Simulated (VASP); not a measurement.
Wanted: the native input for a VASP 6.6.1 run.

| Quantity | Value |
| --- | --- |
| Task | single point |
| Functional | PBE |
| Potentials or basis | VASP PAW PBE potentials, release 64 (Ni) |
| Cutoff | 520 eV |
| k mesh | 20 × 20 × 20 |
| Occupations | fermi-dirac, width 0.1 eV |
| Spin | collinear spin, ferromagnetic start |
| Starting moments | [1.0, 1.0] μB |
| Dipole correction | no |
| k mesh for the DOS | 30 × 30 × 30 |
| Occupations for the DOS | tetrahedron |
| Further INCAR settings | ALGO = Normal; EDIFF = 1e-06; NBANDS = 21 |

Crystal: Ni.

```
CELL_PARAMETERS angstrom
-2.19124 2.19124 1.18966
2.19124 -2.19124 1.18966
2.19124 2.19124 -1.18966
ATOMIC_POSITIONS crystal
Ni 0.62500 0.87500 0.75000
Ni 0.37500 0.12500 0.25000
```

These files were run (other wordings do the same):

POSCAR

```
Ni
1.0
   -2.1912366496      2.1912366496      1.1896552669
    2.1912366496     -2.1912366496      1.1896552669
    2.1912366496      2.1912366496     -1.1896552669
Ni
2
Direct
   -0.3750000000     -0.1250000000     -0.2500000000
    0.3750000000      0.1250000000      0.2500000000
```

INCAR.step1

```
SYSTEM = Ni
PREC     = Accurate       ! precision mode
ENCUT    = 520            ! plane-wave cutoff, eV
EDIFF    = 1E-6           ! SCF threshold, eV
ISMEAR   = -1             ! smearing method
SIGMA    = 0.1            ! smearing width, eV
LREAL    = .False.        ! projectors in reciprocal space
LASPH    = .True.         ! aspherical terms in the spheres
NELM     = 150            ! most SCF steps
ALGO     = Normal         ! electronic algorithm
ISIF     = 2              ! what is computed and relaxed
LWAVE    = .False.        ! write WAVECAR
LCHARG   = .True.         ! write CHGCAR
ISPIN    = 2              ! spin polarisation
MAGMOM   = 1 1            ! initial moments
LMAXMIX  = 4              ! l up to which the mixer works
GGA      = PE             ! functional
NBANDS   = 21             ! bands
KPAR     = 4
```

KPOINTS.step1

```
Automatic mesh
0
Gamma
  20 20 20
  0 0 0
```

INCAR.step2

```
SYSTEM = Ni
PREC     = Accurate       ! precision mode
ENCUT    = 520            ! plane-wave cutoff, eV
EDIFF    = 1E-6           ! SCF threshold, eV
ISMEAR   = -5             ! smearing method
SIGMA    = 0.1            ! smearing width, eV
LREAL    = .False.        ! projectors in reciprocal space
LASPH    = .True.         ! aspherical terms in the spheres
NELM     = 150            ! most SCF steps
ALGO     = Normal         ! electronic algorithm
ISIF     = 2              ! what is computed and relaxed
LWAVE    = .False.        ! write WAVECAR
LCHARG   = .False.        ! write CHGCAR
ISPIN    = 2              ! spin polarisation
MAGMOM   = 1 1            ! initial moments
LORBIT   = 11             ! projections on sites
LMAXMIX  = 4              ! l up to which the mixer works
GGA      = PE             ! functional
NBANDS   = 21             ! bands
NEDOS    = 2001           ! points of the DOS
ICHARG   = 11             ! starting density
KPAR     = 4
```

KPOINTS.step2

```
Automatic mesh
0
Gamma
  30 30 30
  0 0 0
```

Potentials or basis: VASP PAW PBE potentials, release 64 (Ni).

Run with:

```console
$ cat potpaw_PBE.64/Ni/POTCAR > POTCAR
$ cp INCAR.step1 INCAR
$ cp KPOINTS.step1 KPOINTS
$ mpirun -np 4 vasp_std > vasp.out
$ cp INCAR.step2 INCAR
$ cp KPOINTS.step2 KPOINTS
$ mpirun -np 4 vasp_std > vasp.out
```

It gave:

* Net moment: 1.13 μB per cell
* Site moments: Ni +0.59 μB
* Valence electrons inside the program's atomic spheres: Ni 9.34

Run time: 12 min on 4 MPI ranks on Oxide Virtual Turin-like Processor, with other jobs on the host, peak memory 1.7 GiB a rank.
